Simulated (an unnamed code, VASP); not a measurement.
## One calculation of NbN, two programs

```
Nb N
1.0
     0.00000    2.15008    2.15008
     2.15008    0.00000    2.15008
     2.15008    2.15008    0.00000
Nb N
1 1
Direct
  0.50000 0.50000 0.50000
  0.00000 0.00000 0.00000
```

Alike in both runs: task electric field gradients; functional PBE; k mesh 13 × 13 × 13; occupations fermi-dirac, width 0.08 eV; no spin polarisation.

|  | VASP | unnamed code |
| --- | --- | --- |
| version | VASP 6.6.1 | unnamed code |
| potentials or method | VASP PAW PBE potentials, release 64 (Nb_sv, N) | PAW with the unnamed code's default frozen-core files, scalar-relativistic |
| plane-wave cutoff (eV) | 520 | 420 |
| valence electrons in the cell | 18 | 18 |

```tsv
	VASP	unnamed code	unnamed code less VASP
pressure (GPa)	30.0	30.7	+0.70
```

Both programs put the cell under a high pressure, so it lies far from rest at this level.

Time and hardware:

|  | VASP | unnamed code |
| --- | --- | --- |
| wall time | not given | 4 s |
| run on | 1 core | 1 thread |
| processor | Intel Xeon Platinum 8488C (Sapphire Rapids) | Arm Neoverse V1 |
| launch command | `mpirun -np 1 vasp_std > vasp.out` | `dft run input.yaml --threads 1 --pin off --max-ram 3072MiB --backend cpu --events-out ev --progress --plain --runs-dir out` |

Each run was timed once on a shared host, so it is rough. A run may also have computed things that aren't shown. The unnamed code was a development build.
